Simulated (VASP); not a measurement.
Wanted: the native input for a VASP 6.6.1 run.

* Task: single point
* Functional: r2SCAN
* Potentials or basis: VASP PAW PBE potentials, release 64 (Te)
* Cutoff: 520 eV
* k mesh: 9 × 9 × 9
* Occupations: fermi-dirac, width 0.1 eV
* Spin: no spin polarisation
* Dipole correction: no
* Further INCAR settings: ALGO = Normal; EDIFF = 1e-07; NBANDS = 13

Te:

```
Te
1.0
     0.00000    3.47447    3.47447
     3.47447    0.00000    3.47447
     3.47447    3.47447    0.00000
Te
2
Direct
  0.12500 0.12500 0.12500
  0.87500 0.87500 0.87500
```

This isn't the form of Te at room conditions, which is trigonal, of chains.

One way to write it, as run:

POSCAR

```
Te
1.0
    0.0000000000      3.4744652033      3.4744652033
    3.4744652033      0.0000000000      3.4744652033
    3.4744652033      3.4744652033      0.0000000000
Te
2
Direct
    0.1250000000      0.1250000000      0.1250000000
    0.8750000000      0.8750000000      0.8750000000
```

INCAR.step1

```
PREC = Accurate ; ENCUT = 520
ISMEAR = -1 ; SIGMA = 0.1
LREAL = False ; LASPH = True
NELM = 100 ; NBANDS = 13
GGA = PE ; ALGO = Normal
EDIFF = 1E-4 ; LWAVE = True
LCHARG = False
```

INCAR.step2

```
PREC = Accurate ; ENCUT = 520
EDIFF = 1E-7 ; ISMEAR = -1
SIGMA = 0.1 ; LREAL = False
LASPH = True ; NELM = 100
ALGO = Normal ; ISIF = 2
LWAVE = False ; LCHARG = False
METAGGA = R2SCAN ; LMIXTAU = True
NBANDS = 13 ; ISTART = 1
```

KPOINTS

```
Automatic mesh
0
Gamma
  9 9 9
```

Potentials or basis: VASP PAW PBE potentials, release 64 (Te).

Run with:

```sh
$ cat potpaw_PBE.64/Te/POTCAR > POTCAR
$ cp INCAR.step1 INCAR
$ mpirun -np 1 vasp_std > vasp.out
$ cp INCAR.step2 INCAR
$ mpirun -np 1 vasp_std > vasp.out
```

Results of the run:

The pressure is 2.9 GPa. The band gap on the k mesh is zero (bands 6 and 7 overlap by 1.07 eV).

Caveat: the PAW data sets were made with another functional, which shifts forces and pressure a little; spin-orbit coupling is left out, which moves the levels of the heavy elements.

Wall time 100 s on 1 thread of Intel Xeon 8481C, with other jobs on the host, peak memory 0.26 GiB.
